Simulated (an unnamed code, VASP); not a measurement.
**MoS2 in VASP and in the unnamed code**

The input INCAR:

```
SYSTEM = MoS2
PREC     = Accurate       ! precision mode
ENCUT    = 500            ! plane-wave cutoff, eV
EDIFF    = 1E-6           ! SCF threshold, eV
ISMEAR   = 0              ! smearing method
SIGMA    = 0.1            ! smearing width, eV
LREAL    = .FALSE.        ! projectors in reciprocal space
LASPH    = .TRUE.         ! aspherical terms in the spheres
NELM     = 200            ! most SCF steps
ALGO     = Normal         ! electronic algorithm
ISIF     = 2              ! what is computed and relaxed
LWAVE    = .FALSE.        ! write WAVECAR
LCHARG   = .TRUE.         ! write CHGCAR
ISPIN    = 2              ! spin polarisation
MAGMOM   = 1 1 1 0 0 0 0 0 0 ! initial moments
LORBIT   = 11             ! projections on sites
LMAXMIX  = 4              ! l up to which the mixer works
GGA      = PS             ! functional
LELF     = .TRUE.         ! ELF
LVHAR    = .TRUE.       
NBANDS   = 53             ! bands
GGA_COMPAT= .FALSE.
```

File KPOINTS:

```
regular mesh
0
G
  6 6 1
  0 0 0
```

POSCAR

```
MoS2
1.0
    3.1840155185      0.0000000000      0.0000000000
   -1.5920077592      2.7574383250      0.0000000000
    0.0000000000      0.0000000000     28.3873198000
Mo S
3 6
Direct
    0.6666666700      0.3333333300      0.0000000000
    0.3333333300      0.6666666700      0.7718352300
    0.3333333300      0.6666666700      0.2281647700
    0.3333333300      0.6666666700      0.0546658800
    0.6666666700      0.3333333300      0.8265069100
    0.6666666700      0.3333333300      0.2828124900
    0.3333333300      0.6666666700      0.9453341200
    0.6666666700      0.3333333300      0.7171875100
    0.6666666700      0.3333333300      0.1734930900
```

Input for the unnamed code:

```yaml
crystal:
  lattice:
    - [3.1840155185, 0.0, 0.0]
    - [-1.5920077592, 2.757438325, 0.0]
    - [0.0, 0.0, 28.3873198]
  atoms:
    - { symbol: Mo, position: [0.66666667, 0.33333333, 0.0], spin: 1.0 }
    - { symbol: Mo, position: [0.33333333, 0.66666667, 0.77183523], spin: 1.0 }
    - { symbol: Mo, position: [0.33333333, 0.66666667, 0.22816477], spin: 1.0 }
    - { symbol: S, position: [0.33333333, 0.66666667, 0.05466588] }
    - { symbol: S, position: [0.66666667, 0.33333333, 0.82650691] }
    - { symbol: S, position: [0.66666667, 0.33333333, 0.28281249] }
    - { symbol: S, position: [0.33333333, 0.66666667, 0.94533412] }
    - { symbol: S, position: [0.66666667, 0.33333333, 0.71718751] }
    - { symbol: S, position: [0.66666667, 0.33333333, 0.17349309] }
basis:
  ecutwfc: 420
kpoints:
  mp_grid: { grid: [6, 6, 1] }
hamiltonian:
  xc: pbesol
scf:
  occupations: { method: gaussian, width: 0.1 }
  lower_state_search: "off"
output:
  forces: true
  stress: true
  eigenvalues: true
  populations: true
magnetization:
  spin_polarized: true
```

Alike in both runs: task single point; functional PBEsol; k mesh 6 × 6 × 1; occupations gaussian, width 0.1 eV; collinear spin.

```csv
,VASP,unnamed code
version,VASP 6.6.1,unnamed code
potentials or method,"VASP PAW PBE potentials, release 64 (Mo_sv, S)","scalar-relativistic, plane waves, PAW"
plane-wave cutoff (eV),500,420
valence electrons in the cell,78,78
```

The unnamed code gave:

```
gap on the k mesh at the Fermi level (eV) : 1.16
least direct gap on the mesh (eV)         : 1.63
rms of the force components (eV/Å)        : 0.061
net moment per atom (μB)                  : 0.00
```

Q: What did VASP give for the same quantities?

A: gap on the k mesh at the Fermi level (eV): 1.18; least direct gap on the mesh (eV): 1.63; rms of the force components (eV/Å): 0.060; net moment per atom (μB): 0.00.

VASP's potentials were made for PBE, not for PBEsol. Atom by atom the forces differ by 0.001 eV/Å (rms over components). The unnamed code's warnings: seeded moment not kept.

Cost of the runs:

- unnamed code: 29 s of wall time on 2 threads of an Intel Xeon at 2.5 GHz (Skylake/Cascade Lake), started by `dft run input.yaml --threads 2 --pin off --max-ram 5120MiB --backend cpu --events-out ev --progress --plain --runs-dir out`.

Each time is that of a single run on a host shared with other jobs, which can slow it. A time includes anything else that the run computed. The unnamed code was a development build.
